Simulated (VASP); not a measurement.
The system is Cu.

```
Cu
1.0
     2.48237    0.00000    0.00000
    -1.24118    2.14979    0.00000
     0.00000    0.00000    4.02862
Cu
2
Direct
  0.66667 0.33333 0.75000
  0.33333 0.66667 0.25000
```

This isn't the form of Cu at room conditions, which is fcc.

Base run:

| Property | Result |
| --- | --- |
| Program | VASP 6.6.1 |
| Functional | r2SCAN |
| Potentials or basis | VASP PAW PBE potentials, release 64 (Cu) |
| Cutoff | 660 eV |
| k mesh | 12 × 12 × 7 |
| Occupations | fermi-dirac, width 0.05 eV |
| Spin | no spin polarisation |

Its results: band gap on the k mesh zero (bands 11 and 12 overlap by 6.50 eV); pressure 12.8 GPa.

**Question.** The run is repeated on the same cell with these changes: functional from r2SCAN to PBE0; cutoff from 660 eV to 520 eV; k mesh from 12 × 12 × 7 to 6 × 6 × 4. What comes out?

**Answer.** Band gap on the k mesh zero (bands 11 and 12 overlap by 9.12 eV); pressure 20.1 GPa.

Several settings changed at once.

Caveats: some runs use coarse meshes; the PAW data sets were made with another functional, which shifts forces and pressure a little; the cell stands under pressure (at least some runs).

Wall-clock times with 2 atoms in the input: r2SCAN single point, 2.2 min on one MPI rank of AMD EPYC 7R13 (Zen 3); PBE0 single point, 21 min on one MPI rank of Intel Xeon Platinum 8488C (Sapphire Rapids). Launch command: `mpirun -np 1 vasp_std > vasp.out`. The times give a sense of scale, and aren't a controlled comparison. The hosts were shared with other jobs, which can slow a run.
